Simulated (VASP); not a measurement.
A run of VASP 6.6.1:

Contents of INCAR:

```
SYSTEM = AlN
PREC     = Accurate       ! precision mode
ENCUT    = 520            ! plane-wave cutoff, eV
EDIFF    = 1E-6           ! SCF threshold, eV
ISMEAR   = 0              ! smearing method
SIGMA    = 0.05           ! smearing width, eV
LREAL    = .FALSE.        ! projectors in reciprocal space
LASPH    = .TRUE.         ! aspherical terms in the spheres
NELM     = 120            ! most SCF steps
ALGO     = Normal         ! electronic algorithm
ISIF     = 2              ! what is computed and relaxed
LWAVE    = .FALSE.        ! write WAVECAR
LCHARG   = .FALSE.        ! write CHGCAR
LDIPOL   = .TRUE.       
IDIPOL   = 3            
DIPOL    = 0.5 0.5 0.381
GGA      = PE             ! functional
IVDW     = 12             ! dispersion correction
NBANDS   = 16             ! bands
GGA_COMPAT= .FALSE.      
NELMDL   = -8
```

Contents of KPOINTS:

```
Automatic mesh
0
G
  9 9 1
  0 0 0
```

Contents of POSCAR:

```
AlN
1.0
    3.1210850460      0.0000000000      0.0000000000
   -1.5605425230      2.7029389372      0.0000000000
    0.0000000000      0.0000000000     17.5000000000
Al N
2 2
Direct
    0.3333333333      0.6666666667      0.2571428571
    0.6666666667      1.3333333333      0.5057142857
    0.6666666667      0.3333333333      0.2571428571
    1.0000000000      1.0000000000      0.5057142857
```

Potentials or basis: VASP PAW PBE potentials, release 64 (Al, N).

Launch:

```sh
$ cat potpaw_PBE.64/Al/POTCAR potpaw_PBE.64/N/POTCAR > POTCAR
$ mpirun -np 1 vasp_std > vasp.out
```

Hardware: 1 thread of Intel Xeon 8481C, with other jobs on the host.

Task: How long does it take, and how much memory?

Result: It took 53 s on 1 thread of Intel Xeon 8481C, on a shared host, peak memory 0.27 GiB. Counts: scf iterations 23, k points 12.
